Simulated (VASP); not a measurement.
# SnO2 (P4_2/mnm) in VASP: single point with PBE

Aim: the single point of SnO2 with PBE.

Everything below comes from runs of VASP 6.6.1. Logs are shortened: lines on timing, memory, paths and dates and some standing lists are left out, and cuts for length are marked.

## Step 1: The cell of the first run

Symmetry: P4_2/mnm, No. 136, tetragonal system. Conventional cell: a = 4.743 Å, b = 4.743 Å, c = 3.198 Å, α = 90.00°, β = 90.00°, γ = 90.00°. Within 2.7 Å of Sn (site symmetry mmm) lie 6 O at 2.05 to 2.06 Å. Within 2.7 Å of O (site symmetry m2m) lie 3 Sn at 2.05 to 2.06 Å and 1 O at 2.61 Å.

## Step 2: Single point, PBE

The input, INCAR:

```
  ALGO = Normal
  EDIFF = 1E-6
  ENCUT = 600
  GGA = PE
  GGA_COMPAT = F
  ISIF = 2
  ISMEAR = 0
  LASPH = T
  LCHARG = T
  LELF = T
  LREAL = F
  LVHAR = T
  LWAVE = F
  NBANDS = 35
  NELM = 120
  PREC = Accurate
  SIGMA = 0.02
```

The input, KPOINTS:

```
k-points
0
Gamma
  6 6 8
```

The input, POSCAR:

```
SnO2
1.0
    4.7432584069      0.0000000000      0.0000000000
    0.0000000000      4.7432584069      0.0000000000
    0.0000000000      0.0000000000      3.1977932270
Sn O
2 4
Direct
    0.0000000000      0.0000000000      0.0000000000
    0.5000000000      0.5000000000      0.5000000000
    0.3057477474      0.3057477474      0.0000000000
    0.6942522526      0.6942522526      0.0000000000
    0.1942522526      0.8057477474      0.5000000000
    0.8057477474      0.1942522526      0.5000000000
```

Potentials or basis: VASP PAW PBE potentials, release 64 (Sn_d, O).

On the command line:

```console
cat potpaw_PBE.64/Sn_d/POTCAR potpaw_PBE.64/O/POTCAR > POTCAR
mpirun -np 1 vasp_std > vasp.out
```

OUTCAR:

```text
EDIFF = 1E-6
   ENCUT = 600
   GGA = PE
   ISIF = 2
   ISMEAR = 0
   LASPH = T
   LREAL = F
   NELM = 120
   PREC = Accurate

 ion  position               nearest neighbor table
   1  0.000  0.000  0.000-   3 2.05   4 2.05   5 2.06   6 2.06   5 2.06   6 2.06   2 3.72   2 3.72
                             2 3.72   2 3.72   2 3.72   2 3.72   2 3.72   2 3.72
   2  0.500  0.500  0.500-   5 2.05   6 2.05   3 2.06   4 2.06   3 2.06   4 2.06   1 3.72   1 3.72
                             1 3.72   1 3.72   1 3.72   1 3.72   1 3.72   1 3.72
   3  0.306  0.306  0.000-   1 2.05   2 2.06   2 2.06
   4  0.694  0.694  0.000-   1 2.05   2 2.06   2 2.06
   5  0.194  0.806  0.500-   2 2.05   1 2.06   1 2.06
   6  0.806  0.194  0.500-   2 2.05   1 2.06   1 2.06

  LATTYP: Found a simple tetragonal cell.
 ALAT       =     4.7432584069
 C/A-ratio  =     0.6741764738

  Lattice vectors:

 A1 = (   4.7432584069,   0.0000000000,   0.0000000000)
 A2 = (   0.0000000000,   4.7432584069,   0.0000000000)
 A3 = (   0.0000000000,   0.0000000000,   3.1977932270)

Analysis of symmetry for initial positions (statically):
=====================================================================
 Subroutine PRICEL returns:
 Original cell was already a primitive cell.

 Routine SETGRP: Setting up the symmetry group for a
 simple tetragonal supercell.

 Subroutine GETGRP returns: Found 16 space group operations
 (whereof  8 operations were pure point group operations)
 out of a pool of 16 trial point group operations.

The static configuration has the point symmetry D_2h.
 The point group associated with its full space group is D_4h.

Analysis of symmetry for dynamics (positions and initial velocities):
=====================================================================
 Subroutine PRICEL returns:
 Original cell was already a primitive cell.

 Routine SETGRP: Setting up the symmetry group for a
 simple tetragonal supercell.

 Subroutine GETGRP returns: Found 16 space group operations
 (whereof  8 operations were pure point group operations)
 out of a pool of 16 trial point group operations.

The dynamic configuration has the point symmetry D_2h.
 The point group associated with its full space group is D_4h.

 Subroutine INISYM returns: Found 16 space group operations
 (whereof  8 operations are pure point group operations),
 and found     1 'primitive' translations

----------------------------------------------------------------------------------------

                                     Primitive cell

  volume of cell :      71.9456

  direct lattice vectors                    reciprocal lattice vectors
     4.743258407  0.000000000  0.000000000     0.210825537  0.000000000  0.000000000
     0.000000000  4.743258407  0.000000000     0.000000000  0.210825537  0.000000000
     0.000000000  0.000000000  3.197793227     0.000000000  0.000000000  0.312715654

  length of vectors
     4.743258407  4.743258407  3.197793227     0.210825537  0.210825537  0.312715654

  position of ions in fractional coordinates (direct lattice)
     0.000000000  0.000000000  0.000000000
     0.500000000  0.500000000  0.500000000
     0.305747747  0.305747747  0.000000000
     0.694252253  0.694252253  0.000000000
     0.194252253  0.805747747  0.500000000
     0.805747747  0.194252253  0.500000000

  ion indices of the primitive-cell ions
   primitive index   ion index
                 1           1
                 2           2
                 3           3
                 4           4
                 5           5
                 6           6

----------------------------------------------------------------------------------------

 KPOINTS: k-points

Automatic generation of k-mesh.
 Grid dimensions read from file:
 generate k-points for:    6    6    8

 Generating k-lattice:

  Cartesian coordinates                     Fractional coordinates (reciprocal lattice)
     0.035137589  0.000000000  0.000000000     0.166666667  0.000000000  0.000000000
     0.000000000  0.035137589  0.000000000     0.000000000  0.166666667  0.000000000
     0.000000000  0.000000000  0.039089457     0.000000000  0.000000000  0.125000000

  Length of vectors
     0.035137589  0.035137589  0.039089457

  Shift w.r.t. Gamma in fractional coordinates (k-lattice)
     0.000000000  0.000000000  0.000000000

 Subroutine IBZKPT returns following result:
 ===========================================

 Found     50 irreducible k-points:

 Following reciprocal coordinates:
            Coordinates               Weight
  0.000000  0.000000  0.000000      1.000000
  0.166667  0.000000  0.000000      4.000000
  0.333333  0.000000  0.000000      4.000000
  0.500000  0.000000  0.000000      2.000000
  0.166667  0.166667  0.000000      4.000000
  0.333333  0.166667  0.000000      8.000000
[... 16 lines left out ...]
  0.333333  0.000000  0.250000      8.000000
  0.500000  0.000000  0.250000      4.000000
 [... further k-points ...]
   k-points           NKPTS =     50   k-points in BZ     NKDIM =     50   number of bands    NBANDS=     35
   number of dos      NEDOS =    301   number of ions     NIONS =      6
   total plane-waves  NPLWV =  44800
   dimension x,y,z NGX =    40 NGY =   40 NGZ =   28
   dimension x,y,z NGXF=    80 NGYF=   80 NGZF=   56
   ions per type =               2   4
   NGX,Y,Z   is equivalent  to a cutoff of  14.02, 14.02, 14.56 a.u.
   NGXF,Y,Z  is equivalent  to a cutoff of  28.04, 28.04, 29.11 a.u.
 SYSTEM =  unknown system
   PREC   = accura    normal or accurate (medium, high low for compatibility)
   ISTART =      0    job   : 0-new  1-cont  2-samecut
   ICHARG =      2    charge: 1-file 2-atom 10-const
   ISPIN  =      1    spin polarized calculation?
   LNONCOLLINEAR =      F non collinear calculations
   LSORBIT =      F    spin-orbit coupling
   LASPH  =      T    aspherical Exc in radial PAW
   ENCUT  =  600.0 eV  44.10 Ry    6.64 a.u.   9.47  9.47  6.39*2*pi/ulx,y,z
   NELM   =    120;   NELMIN=  2; NELMDL= -5     # of ELM steps
   EDIFF  = 0.1E-05   stopping-criterion for ELM
   LREAL  =      F    real-space projection
   EDIFFG = 0.1E-04   stopping-criterion for IOM
   NSW    =      0    number of steps for IOM
   IBRION =     -1    ionic relax: 0-MD 1-quasi-New 2-CG
   NFREE  =      0    steps in history (QN), initial steepest desc. (CG)
   ISIF   =      2    stress and relaxation
   ISYM   =      2    0-nonsym 1-usesym 2-fastsym
   POTIM  = 0.5000    time-step for ionic-motion
   TEBEG  =    0.0;   TEEND  =   0.0 temperature during run
   PSTRESS=    0.0 pullay stress
   NELECT =      52.0000    total number of electrons
   NUPDOWN=      -1.0000    fix difference up-down
   EMIN   =  10.00;   EMAX   =-10.00  energy-range for DOS
   EFERMI =   0.00;   METHOD = LEGACY
   ISMEAR =     0;   SIGMA  =   0.02  broadening in eV -4-tet -1-fermi 0-gaus
   EFERMI_NEDOS =   21; number of points for ismear=-14 and -15
   IALGO  =     38    algorithm
   IMIX   =      4    mixing-type and parameters
     AMIX     =   0.40;   BMIX     =  1.00
     AMIX_MAG =   1.60;   BMIX_MAG =  1.00
  volume/ion in A,a.u.               =      11.99        80.92
  Fermi-wavevector in a.u.,A,eV,Ry     =   1.469179  2.776345 29.367986  2.158486
  Thomas-Fermi vector in A             =   2.584587
   LORBIT       =      0    0 simple, 1 ext, 2 COOP (PROOUT), +10 PAW based schemes
   GGA     = PE    functional components
   LHFCALC =     F    Hartree Fock is set to
   AEXX    =    0.0000 exact exchange contribution
   IVDW    =     0    specifies the selected vdW correction
   LEPSILON=     F    determine dielectric tensor
   LRPA    =     F    only Hartree local field effects (RPA)
 non-spin polarized calculation
 Gauss-broadening in eV      SIGMA  =   0.02
  energy-cutoff  :      600.00
  volume of cell :       71.95
 maximum number of plane-waves:      2432
 NGX is ok and might be reduce to    40

 number of electron      52.0000002 magnetization

 Free energy of the ion-electron system (eV)
  ---------------------------------------------------
  ext. energy  EPLUGINS =         0.00000000
  ---------------------------------------------------
  free energy    TOTEN  =       -37.20603829 eV

  energy without entropy =      -37.20603829  energy(sigma->0) =      -37.20603829

 E-fermi :   6.2460     XC(G=0): -11.2304

 val. band max:        6.0796686550   @ k =   0.0000   0.0000   0.0000
 cond. band min:       7.2483206360   @ k =   0.0000   0.0000   0.0000
 fundamental gap:      1.1686519810
 Fermi energy:         6.2460021067

 k-point     1 :       0.0000    0.0000    0.0000
  band No.  band energies     occupation
      1     -15.0233      2.00000
      2     -14.2339      2.00000
      3     -13.9915      2.00000
      4     -13.9643      2.00000
      5     -13.9643      2.00000
      6     -13.9033      2.00000
[... 27 lines left out ...]
     34      18.1951      0.00000
     35      18.6639      0.00000

 k-point     2 :       0.1667    0.0000    0.0000
  band No.  band energies     occupation
      1     -14.9805      2.00000
      2     -14.2835      2.00000
      3     -13.9915      2.00000
      4     -13.9624      2.00000
      5     -13.9623      2.00000
      6     -13.9393      2.00000
[... 27 lines left out ...]
     34      18.2084      0.00000
     35      18.6852      0.00000

 k-point     3 :       0.3333    0.0000    0.0000
  band No.  band energies     occupation
      1     -14.8559      2.00000
      2     -14.4469      2.00000
      3     -13.9914      2.00000
      4     -13.9790      2.00000
      5     -13.9585      2.00000
      6     -13.9583      2.00000
[... 27 lines left out ...]
     34      18.3514      0.00000
     35      18.6283      0.00000

 k-point     4 :       0.5000    0.0000    0.0000
  band No.  band energies     occupation
      1     -14.6648      2.00000
      2     -14.6648      2.00000
      3     -13.9898      2.00000
      4     -13.9898      2.00000
      5     -13.9564      2.00000
      6     -13.9564      2.00000
[... 27 lines left out ...]
     34      18.5450      0.00000
     35      18.5944      0.00000

 k-point     5 :       0.1667    0.1667    0.0000
  band No.  band energies     occupation
      1     -14.9475      2.00000
      2     -14.3414      2.00000
      3     -13.9916      2.00000
      4     -13.9649      2.00000
      5     -13.9581      2.00000
      6     -13.9555      2.00000
[... 638 lines left out ...]
 k-point    22 :       0.1667    0.0000    0.2500
  band No.  band energies     occupation
      1     -14.7630      2.00000
      2     -14.4814      2.00000
      3     -14.3680      2.00000
      4     -14.0097      2.00000
      5     -13.8889      2.00000
      6     -13.8870      2.00000
[... 27 lines left out ...]
     34      18.1011      0.00000
     35      18.4426      0.00000

 k-point    23 :       0.3333    0.0000    0.2500
  band No.  band energies     occupation
      1     -14.7488      2.00000
      2     -14.6014      2.00000
      3     -14.2609      2.00000
      4     -14.0372      2.00000
      5     -13.8830      2.00000
      6     -13.8779      2.00000
[... 27 lines left out ...]
     34      18.2796      0.00000
     35      18.5701      0.00000

 k-point    24 :       0.5000    0.0000    0.2500
  band No.  band energies     occupation
      1     -14.6966      2.00000
      2     -14.6966      2.00000
      3     -14.1350      2.00000
      4     -14.1350      2.00000
      5     -13.8782      2.00000
      6     -13.8782      2.00000
[... 27 lines left out ...]
     34      18.4881      0.00000
     35      18.6845      0.00000

 [... further k-points ...]

------------------------ aborting loop because EDIFF is reached ----------------------------------------

  FORCE on cell =-STRESS in cart. coord.  units (eV):
  Direction    XX          YY          ZZ          XY          YZ          ZX
  --------------------------------------------------------------------------------------
  -------------------------------------------------------------------------------------
  Total        4.1686590      4.1686590      4.9494504     -0.0000000      0.0000000      0.0000000
  in kB       92.8331332     92.8331332    110.2208121     -0.0000000      0.0000000      0.0000000
  external PRESSURE =      98.6290262 kB  Pullay stress =       0.0000000 kB

 VOLUME and BASIS-vectors are now :
 -----------------------------------------------------------------------------
  energy-cutoff  :      600.00
  volume of cell :       71.95
      direct lattice vectors                 reciprocal lattice vectors
     4.743258407  0.000000000  0.000000000     0.210825537  0.000000000  0.000000000
     0.000000000  4.743258407  0.000000000     0.000000000  0.210825537  0.000000000
     0.000000000  0.000000000  3.197793227     0.000000000  0.000000000  0.312715654

 POSITION                                       TOTAL-FORCE (eV/Angst)
 -----------------------------------------------------------------------------------
      0.00000      0.00000      0.00000         0.000000     -0.000000      0.000000
      2.37163      2.37163      1.59890         0.000000     -0.000000      0.000000
      1.45024      1.45024      0.00000        -0.028323     -0.028323      0.000000
      3.29302      3.29302      0.00000         0.028323      0.028323      0.000000
      0.92139      3.82187      1.59890         0.028323     -0.028323      0.000000
      3.82187      0.92139      1.59890        -0.028323      0.028323      0.000000
 -----------------------------------------------------------------------------------
    total drift:                                0.000000     -0.000000     -0.000000

  FREE ENERGIE OF THE ION-ELECTRON SYSTEM (eV)
  ---------------------------------------------------
  free  energy   TOTEN  =       -37.2060382933 eV

  energy  without entropy=      -37.2060382933  energy(sigma->0) =      -37.20603829
```

Run time: 2.3 min. Hardware: 1 thread of Intel Xeon (Emerald Rapids), shared host; peak memory 0.27 GiB.

Results:

```yaml
Free_energy: -37.2060 eV
Pressure: 9.9 GPa
Largest_force: 0.040 eV/Å
Band_gap_on_the_k_mesh: 1.17 eV
```

Forces on the atoms (eV/Å):
```
Sn   0.000  0.000  0.000
Sn   0.000  0.000  0.000
O   -0.028 -0.028  0.000
O    0.028  0.028  0.000
O    0.028 -0.028  0.000
O   -0.028  0.028  0.000
```

Caveat: the cell stands under pressure; spin-orbit coupling is left out, which moves the levels of the heavy elements.
